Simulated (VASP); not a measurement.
# Be2ZnSO3 (P4/mmm) in VASP: single point with PBE

Aim: the single point of Be2ZnSO3 with PBE.

All numbers are computed with VASP 6.6.1; they aren't measurements. Logs are shortened: lines on timing, memory, paths and dates and some standing lists are left out, and cuts for length are marked.

### 1 The cell of the first run

It takes space group P4/mmm (No. 123, tetragonal). Conventional cell: a = 3.024 Å, b = 3.024 Å, c = 8.924 Å, α = 90.00°, β = 90.00°, γ = 90.00°. Within 2.4 Å of Be (site symmetry 4mm) lie 5 O at 1.77 to 2.14 Å. Within 3.5 Å of Zn (site symmetry 4/mmm) lie 2 Be at 2.69 Å and 4 Zn at 3.02 Å and 8 O at 3.33 Å. S (site symmetry 4/mmm) has 6 O at 1.91 to 2.14 Å within 2.5 Å. Within 2.5 Å of O (site symmetry 4mm) lie 1 S at 1.91 Å and 4 Be at 2.14 Å. Within 2.4 Å of O (site symmetry 4/mmm) lie 2 Be at 1.77 Å and 4 S at 2.14 Å.

The cell was generated, and may not be a known phase.

### 2 Single point, PBE

The input, INCAR:

```
SYSTEM = Be2ZnSO3
  ALGO = Normal
  EDIFF = 1E-6
  ENCUT = 600
  GGA = PE
  GGA_COMPAT = .False.
  ISIF = 2
  ISMEAR = 0
  LASPH = .True.
  LCHARG = .False.
  LREAL = .False.
  LWAVE = .False.
  NBANDS = 29
  NELM = 120
  PREC = Accurate
  SIGMA = 0.2
```

The input, KPOINTS:

```
k-points
0
Gamma
  5 5 2
  0 0 0
```

The input, POSCAR:

```
Be2ZnSO3
1.0
    3.0244090411      0.0000000000      0.0000000000
    0.0000000000      3.0244090411      0.0000000000
    0.0000000000      0.0000000000      8.9239973412
Be Zn S O
2 1 1 3
Direct
    0.5000000000      0.5000000000      0.6984465931
    0.5000000000      0.5000000000      0.3015534069
    0.5000000000      0.5000000000      0.0000000000
    0.0000000000      0.0000000000      0.5000000000
    0.0000000000      0.0000000000      0.2858985108
    0.0000000000      0.0000000000      0.7141014892
    0.5000000000      0.5000000000      0.5000000000
```

Potentials or basis: VASP PAW PBE potentials, release 64 (Be, Zn, S, O).

Run with:

```
> cat potpaw_PBE.64/Be/POTCAR potpaw_PBE.64/Zn/POTCAR potpaw_PBE.64/S/POTCAR potpaw_PBE.64/O/POTCAR > POTCAR
> mpirun -np 1 vasp_std > vasp.out
```

OUTCAR:

```text
SYSTEM = Be2ZnSO3
   EDIFF = 1E-6
   ENCUT = 600
   GGA = PE
   ISIF = 2
   ISMEAR = 0
   LASPH = .True.
   LREAL = .False.
   NELM = 120
   PREC = Accurate

 ion  position               nearest neighbor table
   1  0.500  0.500  0.698-   7 1.77   6 2.14   6 2.14   6 2.14   6 2.14   3 2.69
   2  0.500  0.500  0.302-   7 1.77   5 2.14   5 2.14   5 2.14   5 2.14   3 2.69
   3  0.500  0.500  0.000-   1 2.69   2 2.69
   4  0.000  0.000  0.500-   5 1.91   6 1.91   7 2.14   7 2.14   7 2.14   7 2.14
   5  0.000  0.000  0.286-   4 1.91   2 2.14   2 2.14   2 2.14   2 2.14
   6  0.000  0.000  0.714-   4 1.91   1 2.14   1 2.14   1 2.14   1 2.14
   7  0.500  0.500  0.500-   1 1.77   2 1.77   4 2.14   4 2.14   4 2.14   4 2.14

  LATTYP: Found a simple tetragonal cell.
 ALAT       =     3.0244090411
 C/A-ratio  =     2.9506582013

  Lattice vectors:

 A1 = (   3.0244090411,   0.0000000000,   0.0000000000)
 A2 = (   0.0000000000,   3.0244090411,   0.0000000000)
 A3 = (   0.0000000000,   0.0000000000,   8.9239973412)

Analysis of symmetry for initial positions (statically):
=====================================================================
 Subroutine PRICEL returns:
 Original cell was already a primitive cell.

 Routine SETGRP: Setting up the symmetry group for a
 simple tetragonal supercell.

 Subroutine GETGRP returns: Found 16 space group operations
 (whereof 16 operations were pure point group operations)
 out of a pool of 16 trial point group operations.

The static configuration has the point symmetry D_4h.

Analysis of symmetry for dynamics (positions and initial velocities):
=====================================================================
 Subroutine PRICEL returns:
 Original cell was already a primitive cell.

 Routine SETGRP: Setting up the symmetry group for a
 simple tetragonal supercell.

 Subroutine GETGRP returns: Found 16 space group operations
 (whereof 16 operations were pure point group operations)
 out of a pool of 16 trial point group operations.

The dynamic configuration has the point symmetry D_4h.

 Subroutine INISYM returns: Found 16 space group operations
 (whereof 16 operations are pure point group operations),
 and found     1 'primitive' translations

----------------------------------------------------------------------------------------

                                     Primitive cell

  volume of cell :      81.6283

[... 89 lines left out ...]
   IBRION =     -1    ionic relax: 0-MD 1-quasi-New 2-CG
   NFREE  =      0    steps in history (QN), initial steepest desc. (CG)
   ISIF   =      2    stress and relaxation
   ISYM   =      2    0-nonsym 1-usesym 2-fastsym
   POTIM  = 0.5000    time-step for ionic-motion
   TEBEG  =    0.0;   TEEND  =   0.0 temperature during run
   PSTRESS=    0.0 pullay stress
   NELECT =      40.0000    total number of electrons
   NUPDOWN=      -1.0000    fix difference up-down
   EMIN   =  10.00;   EMAX   =-10.00  energy-range for DOS
   EFERMI =   0.00;   METHOD = LEGACY
   ISMEAR =     0;   SIGMA  =   0.20  broadening in eV -4-tet -1-fermi 0-gaus
   EFERMI_NEDOS =   21; number of points for ismear=-14 and -15
   IALGO  =     38    algorithm
   IMIX   =      4    mixing-type and parameters
     AMIX     =   0.40;   BMIX     =  1.00
     AMIX_MAG =   1.60;   BMIX_MAG =  1.00
  volume/ion in A,a.u.               =      11.66        78.69
  Fermi-wavevector in a.u.,A,eV,Ry     =   1.290668  2.439010 22.664923  1.665825
  Thomas-Fermi vector in A             =   2.422486
   LORBIT       =      0    0 simple, 1 ext, 2 COOP (PROOUT), +10 PAW based schemes
   GGA     = PE    functional components
   LHFCALC =     F    Hartree Fock is set to
   AEXX    =    0.0000 exact exchange contribution
   IVDW    =     0    specifies the selected vdW correction
   LEPSILON=     F    determine dielectric tensor
   LRPA    =     F    only Hartree local field effects (RPA)
 non-spin polarized calculation
 Gauss-broadening in eV      SIGMA  =   0.20
  energy-cutoff  :      600.00
  volume of cell :       81.63
 maximum number of plane-waves:      2752
   NGX = 13   NGY = 13   NGZ = 35

 number of electron      40.0000025 magnetization

 Free energy of the ion-electron system (eV)
  ---------------------------------------------------
  ext. energy  EPLUGINS =         0.00000000
  ---------------------------------------------------
  free energy    TOTEN  =       -29.73676608 eV

  energy without entropy =      -29.72196788  energy(sigma->0) =      -29.72936698

 E-fermi :   5.1387     XC(G=0): -10.3281

 val. band max:        5.0492622301   @ k =   0.2000   0.0000   0.5000
 cond. band min:       5.2280721892   @ k =   0.2000   0.2000   0.0000
 fundamental gap:      0.1788099592
 Fermi energy:         5.1386748452

 k-point     1 :       0.0000    0.0000    0.0000
  band No.  band energies     occupation
      1     -18.0074      2.00000
      2     -15.1922      2.00000
      3     -14.6272      2.00000
      4      -7.1546      2.00000
      5      -4.3952      2.00000
      6      -2.6498      2.00000
[... 373 lines left out ...]
     28      10.7639      0.00000
     29      11.2372      0.00000

------------------------ aborting loop because EDIFF is reached ----------------------------------------

  FORCE on cell =-STRESS in cart. coord.  units (eV):
  Direction    XX          YY          ZZ          XY          YZ          ZX
  --------------------------------------------------------------------------------------
  -------------------------------------------------------------------------------------
  Total       -0.3357337     -0.3357337     -0.0470661      0.0000000     -0.0000000      0.0000000
  in kB       -6.5896905     -6.5896905     -0.9238012      0.0000000     -0.0000000      0.0000000
  external PRESSURE =      -4.7010608 kB  Pullay stress =       0.0000000 kB

 VOLUME and BASIS-vectors are now :
 -----------------------------------------------------------------------------
  energy-cutoff  :      600.00
  volume of cell :       81.63
      direct lattice vectors                 reciprocal lattice vectors
     3.024409041  0.000000000  0.000000000     0.330643106  0.000000000  0.000000000
     0.000000000  3.024409041  0.000000000     0.000000000  0.330643106  0.000000000
     0.000000000  0.000000000  8.923997341     0.000000000  0.000000000  0.112057407

 POSITION                                       TOTAL-FORCE (eV/Angst)
 -----------------------------------------------------------------------------------
      1.51220      1.51220      6.23294        -0.000000     -0.000000      0.018431
      1.51220      1.51220      2.69106         0.000000     -0.000000     -0.018431
      1.51220      1.51220      0.00000         0.000000      0.000000     -0.000000
      0.00000      0.00000      4.46200         0.000000      0.000000     -0.000000
      0.00000      0.00000      2.55136        -0.000000     -0.000000     -0.035968
      0.00000      0.00000      6.37264         0.000000      0.000000      0.035968
      1.51220      1.51220      4.46200         0.000000      0.000000     -0.000000
 -----------------------------------------------------------------------------------
    total drift:                                0.000000     -0.000000     -0.000000

  FREE ENERGIE OF THE ION-ELECTRON SYSTEM (eV)
  ---------------------------------------------------
  free  energy   TOTEN  =       -29.7367660776 eV

  energy  without entropy=      -29.7219678808  energy(sigma->0) =      -29.72936698
```

OSZICAR:

```text
N       E                     dE             d eps       ncg     rms          rms(c)
DAV:   1     0.361830542530E+03    0.36183E+03   -0.20843E+04   696   0.168E+03
DAV:   2     0.180134721584E+02   -0.34382E+03   -0.32168E+03   727   0.404E+02
DAV:   3    -0.309148303733E+02   -0.48928E+02   -0.46939E+02   900   0.144E+02
DAV:   4    -0.326058477218E+02   -0.16910E+01   -0.16672E+01   870   0.261E+01
DAV:   5    -0.326344923552E+02   -0.28645E-01   -0.28620E-01   852   0.334E+00    0.244E+01
DAV:   6    -0.298072396714E+02    0.28273E+01   -0.11988E+01   894   0.260E+01    0.145E+01
DAV:   7    -0.297458790332E+02    0.61361E-01   -0.16213E+00   817   0.886E+00    0.113E+01
DAV:   8    -0.297844663432E+02   -0.38587E-01   -0.38843E-01   910   0.484E+00    0.650E+00
DAV:   9    -0.297354471945E+02    0.49019E-01   -0.14893E-01   801   0.267E+00    0.307E-01
DAV:  10    -0.297366611318E+02   -0.12139E-02   -0.14016E-02   878   0.715E-01    0.712E-01
DAV:  11    -0.297367485863E+02   -0.87455E-04   -0.39022E-04   910   0.138E-01    0.461E-01
DAV:  12    -0.297367652668E+02   -0.16681E-04   -0.15135E-04   870   0.101E-01    0.151E-01
DAV:  13    -0.297367664703E+02   -0.12034E-05   -0.29542E-05   888   0.361E-02    0.521E-02
DAV:  14    -0.297367660776E+02    0.39263E-06   -0.50087E-06   814   0.160E-02
   1 F= -.29736766E+02 E0= -.29729367E+02  d E =-.147982E-01
```

stdout:

```text
POSCAR found type information on POSCAR BeZnS O
 POSCAR found :  4 types and       7 ions
 scaLAPACK will be used
 LDA part: xc-table for (Slater+PW92), standard interpolation
 POSCAR, INCAR and KPOINTS ok, starting setup
 FFT: planning ... GRIDC
 FFT: planning ... GRID_SOFT
 FFT: planning ... GRID
 WAVECAR not read
 entering main loop
```

It took 26 s on 1 thread of Intel Xeon (Emerald Rapids), shared host; peak memory 0.2 GiB.

What came out:

- Free energy: -29.7368 eV
- Pressure: -0.5 GPa
- Largest force: 0.036 eV/Å
- Band gap on the k mesh: zero (bands 20 and 21 overlap by 1.57 eV)

Forces on the atoms (eV/Å):
```
Be   0.000  0.000  0.018
Be   0.000  0.000 -0.018
Zn   0.000  0.000  0.000
S    0.000  0.000  0.000
O    0.000  0.000 -0.036
O    0.000  0.000  0.036
O    0.000  0.000  0.000
```

Stress tensor (GPa, compression positive):
```
-0.66  0.00  0.00
 0.00 -0.66  0.00
 0.00  0.00 -0.09
```

Caveat: the k points lie up to 0.42 Å⁻¹ apart, too coarse for converged energies and pressures of a metal.

The gap in the log of VASP goes by the Fermi energy; the results here count the filled bands.